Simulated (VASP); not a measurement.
# MgO (Fm-3m) in VASP: single point with r2SCAN

Aim: the single point of MgO with r2SCAN.

All numbers are computed with VASP 6.6.1; they aren't measurements. Logs are shortened: lines on timing, memory, paths and dates and some standing lists are left out, and cuts for length are marked.

### Step 1. The cell of the first run

The structure is cubic, space group Fm-3m (No. 225). Conventional cell: a = 4.204 Å, b = 4.204 Å, c = 4.204 Å, α = 90.00°, β = 90.00°, γ = 90.00°. Within 2.8 Å of Mg (site symmetry m-3m) lie 6 O at 2.10 Å. Within 2.8 Å of O (site symmetry m-3m) lie 6 Mg at 2.10 Å.

### Step 2. Single point, r2SCAN

Input file POSCAR:

```
MgO
1.0
    0.0000000000      2.1022009955      2.1022009955
    2.1022009955      0.0000000000      2.1022009955
    2.1022009955      2.1022009955      0.0000000000
Mg O
1 1
Direct
    0.0000000000      0.0000000000      0.0000000000
    0.5000000000      0.5000000000      0.5000000000
```

Input file INCAR.step1:

```
  ALGO = Normal
  EDIFF = 1E-5
  ENCUT = 660
  GGA = PE
  GGA_COMPAT = F
  ISMEAR = 0
  LASPH = T
  LCHARG = F
  LREAL = F
  LWAVE = T
  NBANDS = 11
  NELM = 120
  PREC = Accurate
  SIGMA = 0.01
```

Input file INCAR.step2:

```
  ALGO = Normal
  EDIFF = 1E-6
  ENCUT = 660
  GGA_COMPAT = F
  ISIF = 2
  ISMEAR = 0
  ISTART = 1
  LASPH = T
  LCHARG = F
  LMIXTAU = T
  LREAL = F
  LWAVE = F
  METAGGA = R2SCAN
  NBANDS = 11
  NELM = 120
  PREC = Accurate
  SIGMA = 0.01
```

Input file KPOINTS:

```
k-points
0
Gamma
  10 10 10
```

Potentials or basis: VASP PAW PBE potentials, release 64 (Mg, O).

Command:

```bash
> cat potpaw_PBE.64/Mg/POTCAR potpaw_PBE.64/O/POTCAR > POTCAR
> cp INCAR.step1 INCAR
> mpirun -np 1 vasp_std > vasp.out
> cp INCAR.step2 INCAR
> mpirun -np 1 vasp_std > vasp.out
```

OUTCAR:

```text
EDIFF = 1E-6
   ENCUT = 660
   ISIF = 2
   ISMEAR = 0
   ISTART = 1
   LASPH = T
   LREAL = F
   METAGGA = R2SCAN
   NELM = 120
   PREC = Accurate

 ion  position               nearest neighbor table
   1  0.000  0.000  0.000-   2 2.10   2 2.10   2 2.10   2 2.10   2 2.10   2 2.10
   2  0.500  0.500  0.500-   1 2.10   1 2.10   1 2.10   1 2.10   1 2.10   1 2.10

  LATTYP: Found a face centered cubic cell.
 ALAT       =     4.2044019910

  Lattice vectors:

 A1 = (   0.0000000000,   2.1022009955,   2.1022009955)
 A2 = (   2.1022009955,   0.0000000000,   2.1022009955)
 A3 = (   2.1022009955,   2.1022009955,   0.0000000000)

Analysis of symmetry for initial positions (statically):
=====================================================================
 Subroutine PRICEL returns:
 Original cell was already a primitive cell.

 Routine SETGRP: Setting up the symmetry group for a
 face centered cubic supercell.

 Subroutine GETGRP returns: Found 48 space group operations
 (whereof 48 operations were pure point group operations)
 out of a pool of 48 trial point group operations.

The static configuration has the point symmetry O_h .

Analysis of symmetry for dynamics (positions and initial velocities):
=====================================================================
 Subroutine PRICEL returns:
 Original cell was already a primitive cell.

 Routine SETGRP: Setting up the symmetry group for a
 face centered cubic supercell.

 Subroutine GETGRP returns: Found 48 space group operations
 (whereof 48 operations were pure point group operations)
 out of a pool of 48 trial point group operations.

The dynamic configuration has the point symmetry O_h .

 Subroutine INISYM returns: Found 48 space group operations
 (whereof 48 operations are pure point group operations),
 and found     1 'primitive' translations

----------------------------------------------------------------------------------------

                                     Primitive cell

  volume of cell :      18.5803

  direct lattice vectors                    reciprocal lattice vectors
     0.000000000  2.102200996  2.102200996    -0.237845953  0.237845953  0.237845953
     2.102200996  0.000000000  2.102200996     0.237845953 -0.237845953  0.237845953
     2.102200996  2.102200996  0.000000000     0.237845953  0.237845953 -0.237845953

  length of vectors
     2.972961159  2.972961159  2.972961159     0.411961276  0.411961276  0.411961276

  position of ions in fractional coordinates (direct lattice)
     0.000000000  0.000000000  0.000000000
     0.500000000  0.500000000  0.500000000

  ion indices of the primitive-cell ions
   primitive index   ion index
                 1           1
                 2           2

----------------------------------------------------------------------------------------

 KPOINTS: k-points

Automatic generation of k-mesh.
 Grid dimensions read from file:
 generate k-points for:   10   10   10

 Generating k-lattice:

  Cartesian coordinates                     Fractional coordinates (reciprocal lattice)
    -0.023784595  0.023784595  0.023784595     0.100000000  0.000000000  0.000000000
     0.023784595 -0.023784595  0.023784595     0.000000000  0.100000000  0.000000000
     0.023784595  0.023784595 -0.023784595     0.000000000  0.000000000  0.100000000

  Length of vectors
     0.041196128  0.041196128  0.041196128

  Shift w.r.t. Gamma in fractional coordinates (k-lattice)
     0.000000000  0.000000000  0.000000000

 Subroutine IBZKPT returns following result:
 ===========================================

 Found     47 irreducible k-points:

 Following reciprocal coordinates:
            Coordinates               Weight
  0.000000  0.000000  0.000000      1.000000
  0.100000  0.000000  0.000000      8.000000
  0.200000  0.000000  0.000000      8.000000
  0.300000  0.000000  0.000000      8.000000
  0.400000  0.000000  0.000000      8.000000
  0.500000  0.000000  0.000000      4.000000
[... 16 lines left out ...]
  0.300000  0.300000  0.000000      6.000000
  0.400000  0.300000  0.000000     24.000000
 [... further k-points ...]
   k-points           NKPTS =     47   k-points in BZ     NKDIM =     47   number of bands    NBANDS=     11
   number of dos      NEDOS =    301   number of ions     NIONS =      2
   total plane-waves  NPLWV =  21952
   dimension x,y,z NGX =    28 NGY =   28 NGZ =   28
   dimension x,y,z NGXF=    56 NGYF=   56 NGZF=   56
   ions per type =               1   1
   NGX,Y,Z   is equivalent  to a cutoff of  15.66, 15.66, 15.66 a.u.
   NGXF,Y,Z  is equivalent  to a cutoff of  31.31, 31.31, 31.31 a.u.
 SYSTEM =  unknown system
   PREC   = accura    normal or accurate (medium, high low for compatibility)
   ISTART =      1    job   : 0-new  1-cont  2-samecut
   ICHARG =      0    charge: 1-file 2-atom 10-const
   ISPIN  =      1    spin polarized calculation?
   LNONCOLLINEAR =      F non collinear calculations
   LSORBIT =      F    spin-orbit coupling
   LASPH  =      T    aspherical Exc in radial PAW
   ENCUT  =  660.0 eV  48.51 Ry    6.96 a.u.   6.23  6.23  6.23*2*pi/ulx,y,z
   NELM   =    120;   NELMIN=  2; NELMDL=  0     # of ELM steps
   EDIFF  = 0.1E-05   stopping-criterion for ELM
   LREAL  =      F    real-space projection
   EDIFFG = 0.1E-04   stopping-criterion for IOM
   NSW    =      0    number of steps for IOM
   IBRION =     -1    ionic relax: 0-MD 1-quasi-New 2-CG
   NFREE  =      0    steps in history (QN), initial steepest desc. (CG)
   ISIF   =      2    stress and relaxation
   ISYM   =      2    0-nonsym 1-usesym 2-fastsym
   POTIM  = 0.5000    time-step for ionic-motion
   TEBEG  =    0.0;   TEEND  =   0.0 temperature during run
   PSTRESS=    0.0 pullay stress
   NELECT =       8.0000    total number of electrons
   NUPDOWN=      -1.0000    fix difference up-down
   EMIN   =  10.00;   EMAX   =-10.00  energy-range for DOS
   EFERMI =   0.00;   METHOD = LEGACY
   ISMEAR =     0;   SIGMA  =   0.01  broadening in eV -4-tet -1-fermi 0-gaus
   EFERMI_NEDOS =   21; number of points for ismear=-14 and -15
   IALGO  =     38    algorithm
   IMIX   =      4    mixing-type and parameters
     AMIX     =   0.40;   BMIX     =  1.00
     AMIX_MAG =   1.60;   BMIX_MAG =  1.00
  volume/ion in A,a.u.               =       9.29        62.69
  Fermi-wavevector in a.u.,A,eV,Ry     =   1.236196  2.336071 20.792151  1.528180
  Thomas-Fermi vector in A             =   2.370814
   LORBIT       =      0    0 simple, 1 ext, 2 COOP (PROOUT), +10 PAW based schemes
   METAGGA = R2SCAN    functional components
   LHFCALC =     F    Hartree Fock is set to
   AEXX    =    0.0000 exact exchange contribution
   IVDW    =     0    specifies the selected vdW correction
   LEPSILON=     F    determine dielectric tensor
   LRPA    =     F    only Hartree local field effects (RPA)
 non-spin polarized calculation
 Gauss-broadening in eV      SIGMA  =   0.01
  energy-cutoff  :      660.00
  volume of cell :       18.58
 maximum number of plane-waves:       728
 NGX is ok and might be reduce to    28

 number of electron       7.9999999 magnetization

 Free energy of the ion-electron system (eV)
  ---------------------------------------------------
  ext. energy  EPLUGINS =         0.00000000
  ---------------------------------------------------
  free energy    TOTEN  =       -16.16747516 eV

  energy without entropy =      -16.16747516  energy(sigma->0) =      -16.16747516

 E-fermi :   2.9676     XC(G=0): -11.6202

 val. band max:        2.8127693527   @ k =   0.0000   0.0000   0.0000
 cond. band min:       8.4771783913   @ k =   0.0000   0.0000   0.0000
 fundamental gap:      5.6644090387
 Fermi energy:         2.9675544394

 k-point     1 :       0.0000    0.0000    0.0000
  band No.  band energies     occupation
      1     -15.4130      2.00000
      2       2.8128      2.00000
      3       2.8128      2.00000
      4       2.8128      2.00000
      5       8.4772      0.00000
      6      19.6845      0.00000
      7      19.6845      0.00000
      8      19.6845      0.00000
      9      23.8476      0.00000
     10      25.6191      0.00000
     11      25.6191      0.00000

 k-point     2 :       0.1000    0.0000    0.0000
  band No.  band energies     occupation
      1     -15.3083      2.00000
      2       2.1836      2.00000
      3       2.7429      2.00000
      4       2.7429      2.00000
      5       9.0916      0.00000
      6      18.4412      0.00000
      7      19.9390      0.00000
      8      19.9390      0.00000
      9      24.9076      0.00000
     10      24.9076      0.00000
     11      25.5491      0.00000

 k-point     3 :       0.2000    0.0000    0.0000
  band No.  band energies     occupation
      1     -15.0210      2.00000
      2       0.8629      2.00000
      3       2.5653      2.00000
      4       2.5653      2.00000
      5      10.3044      0.00000
      6      16.9324      0.00000
      7      20.4619      0.00000
      8      20.4619      0.00000
      9      24.2122      0.00000
     10      24.2122      0.00000
     11      26.6344      0.00000
[... 267 lines left out ...]
 k-point    23 :       0.3000    0.3000    0.0000
  band No.  band energies     occupation
      1     -14.4375      2.00000
      2      -0.3448      2.00000
      3       1.8539      2.00000
      4       1.8539      2.00000
      5      12.7120      0.00000
      6      14.2083      0.00000
      7      18.4927      0.00000
      8      22.0799      0.00000
      9      22.0799      0.00000
     10      28.3686      0.00000
     11      31.8922      0.00000

 k-point    24 :       0.4000    0.3000    0.0000
  band No.  band energies     occupation
      1     -14.1964      2.00000
      2      -0.7813      2.00000
      3       1.4870      2.00000
      4       1.7019      2.00000
      5      13.4488      0.00000
      6      13.9824      0.00000
      7      17.6493      0.00000
      8      22.3613      0.00000
      9      22.5845      0.00000
     10      29.1721      0.00000
     11      31.4033      0.00000

 [... further k-points ...]

------------------------ aborting loop because EDIFF is reached ----------------------------------------

  FORCE on cell =-STRESS in cart. coord.  units (eV):
  Direction    XX          YY          ZZ          XY          YZ          ZX
  --------------------------------------------------------------------------------------
  -------------------------------------------------------------------------------------
  Total       -0.1677563     -0.1677563     -0.1677563      0.0000000      0.0000000      0.0000000
  in kB      -14.4656059    -14.4656059    -14.4656059      0.0000000      0.0000000      0.0000000
  external PRESSURE =     -14.4656059 kB  Pullay stress =       0.0000000 kB

 VOLUME and BASIS-vectors are now :
 -----------------------------------------------------------------------------
  energy-cutoff  :      660.00
  volume of cell :       18.58
      direct lattice vectors                 reciprocal lattice vectors
     0.000000000  2.102200996  2.102200996    -0.237845953  0.237845953  0.237845953
     2.102200996  0.000000000  2.102200996     0.237845953 -0.237845953  0.237845953
     2.102200996  2.102200996  0.000000000     0.237845953  0.237845953 -0.237845953

 POSITION                                       TOTAL-FORCE (eV/Angst)
 -----------------------------------------------------------------------------------
      0.00000      0.00000      0.00000        -0.000000      0.000000      0.000000
      2.10220      2.10220      2.10220         0.000000     -0.000000     -0.000000
 -----------------------------------------------------------------------------------
    total drift:                                0.000000      0.000000      0.000000

  FREE ENERGIE OF THE ION-ELECTRON SYSTEM (eV)
  ---------------------------------------------------
  free  energy   TOTEN  =       -16.1674751615 eV

  energy  without entropy=      -16.1674751615  energy(sigma->0) =      -16.16747516
```

Run time: 66 s. Hardware: 1 thread of Intel Xeon 8481C, shared host; peak memory 0.17 GiB.

What came out:

* Free energy: -16.1675 eV
* Pressure: -1.4 GPa
* Band gap on the k mesh: 5.66 eV

Levels at points of the mesh, in eV from the valence-band top:
| k point | band 1 | band 2 | band 3 | band 4 | band 5 | band 6 | band 7 | band 8 | band 9 |
| --- | --- | --- | --- | --- | --- | --- | --- | --- | --- |
| (0.00, 0.00, 0.00) | -18.23 | 0.00 | 0.00 | 0.00 | 5.66 | 16.87 | 16.87 | 16.87 | 21.03 |
| (0.50, 0.00, 0.00) | -16.97 | -4.63 | -0.68 | -0.68 | 8.84 | 13.87 | 17.48 | 17.48 | 22.46 |
| (0.50, 0.50, 0.00) | -16.71 | -4.12 | -1.38 | -1.38 | 10.05 | 11.13 | 14.35 | 20.46 | 20.46 |

Caveat: the PAW data sets were made with another functional, which shifts forces and pressure a little.
